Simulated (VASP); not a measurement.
Input of a VASP 6.6.1 run:

The input INCAR:

```
SYSTEM = AlAs
PREC     = Accurate       ! precision mode
ENCUT    = 500            ! plane-wave cutoff, eV
EDIFF    = 1E-6           ! SCF threshold, eV
ISMEAR   = 0              ! smearing method
SIGMA    = 0.013000000000000001 ! smearing width, eV
LREAL    = .False.        ! projectors in reciprocal space
LASPH    = .True.         ! aspherical terms in the spheres
NELM     = 120            ! most SCF steps
ALGO     = Normal         ! electronic algorithm
ISIF     = 2              ! what is computed and relaxed
LWAVE    = .False.        ! write WAVECAR
LCHARG   = .True.         ! write CHGCAR
GGA      = PE             ! functional
LELF     = .True.         ! ELF
LVHAR    = .True.       
NBANDS   = 11             ! bands
GGA_COMPAT= .False.
```

The input KPOINTS:

```
Automatic mesh
0
Gamma
  8 8 8
  0 0 0
```

File POSCAR:

```
AlAs
1.0
    0.0000000000      2.8304000000      2.8304000000
    2.8304000000      0.0000000000      2.8304000000
    2.8304000000      2.8304000000      0.0000000000
As Al
1 1
Direct
    0.7500000000      0.7500000000      0.7500000000
    0.0000000000      0.0000000000      0.0000000000
```

Potentials or basis: VASP PAW PBE potentials, release 64 (As, Al).

Command:

```console
$ cat potpaw_PBE.64/As/POTCAR potpaw_PBE.64/Al/POTCAR > POTCAR
$ mpirun -np 1 vasp_std > vasp.out
```

**Question.** Estimate the band gap on the k mesh.

**Answer.** 1.43 eV (least direct gap 2.06 eV).

**Question.** Predict the pressure.

**Answer.** 2.8 GPa.

A k mesh can miss the band edges.

The PBE single point behind this (2 atoms in its input) took 6.8 s of wall time on one MPI rank of AMD EPYC 9R45 (Zen 5). The host was shared with other jobs.
